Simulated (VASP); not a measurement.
Input of a VASP 6.6.1 run:

File INCAR:

```
SYSTEM = RbBr
  PREC = Accurate
  ENCUT = 520
  EDIFF = 1E-6
  ISMEAR = 0
  SIGMA = 0.05
  LREAL = .FALSE.
  LASPH = .TRUE.
  NELM = 100
  ALGO = Normal
  ISIF = 2
  LWAVE = .FALSE.
  LCHARG = .TRUE.
  GGA = PE
  LELF = .TRUE.
  LVHAR = .TRUE.
  NBANDS = 42
```

Contents of KPOINTS:

```
regular mesh
0
G
  4 4 4
  0 0 0
```

File POSCAR:

```
RbBr
1.0
   -4.1929010518      4.1929010518      4.1929010518
    4.1929010518     -4.1929010518      4.1929010518
    4.1929010518      4.1929010518     -4.1929010518
Rb Br
4 4
Direct
    0.5053702315      0.5002773605      0.0073733230
    0.0175173090      0.0035482175      0.0052180579
   -0.0003743542      0.5007517922      0.4849468233
    0.4978846940     -0.0018476829      0.5086362990
    0.4966290116      0.5011271208      0.4953899899
   -0.0060486624      0.0072340436      0.4946485838
    0.0000684189      0.4903847498      0.0063628754
    0.4889533516     -0.0014756015     -0.0025759522
```

Potentials or basis: VASP PAW PBE potentials, release 64 (Rb_sv, Br).

Command:

```bash
$ cat potpaw_PBE.64/Rb_sv/POTCAR potpaw_PBE.64/Br/POTCAR > POTCAR
$ mpirun -np 1 vasp_std > vasp.out
```

**Question.** Predict the band gap on the k mesh.

**Answer.** 3.93 eV.

**Question.** What does it give for the largest force?

**Answer.** 0.148 eV/Å.

**Question.** Predict the pressure.

**Answer.** 0.1 GPa.

Forces in eV/Å, atoms in the order of the input:
```
Rb   0.013 -0.105  0.041
Rb   0.004 -0.080 -0.100
Rb   0.066  0.076 -0.109
Rb  -0.013 -0.012  0.070
Br   0.021  0.122  0.020
Br  -0.037  0.052 -0.006
Br   0.003 -0.098  0.073
Br  -0.058  0.044  0.009
```

Caveat: the cell differs from its parent crystal (atoms moved at random).

The PBE single point behind this (8 atoms in its input) needed 4.4 min (wall time) on one MPI rank of Intel Xeon 6975P-C (Granite Rapids). The host was shared, so the time is rough.
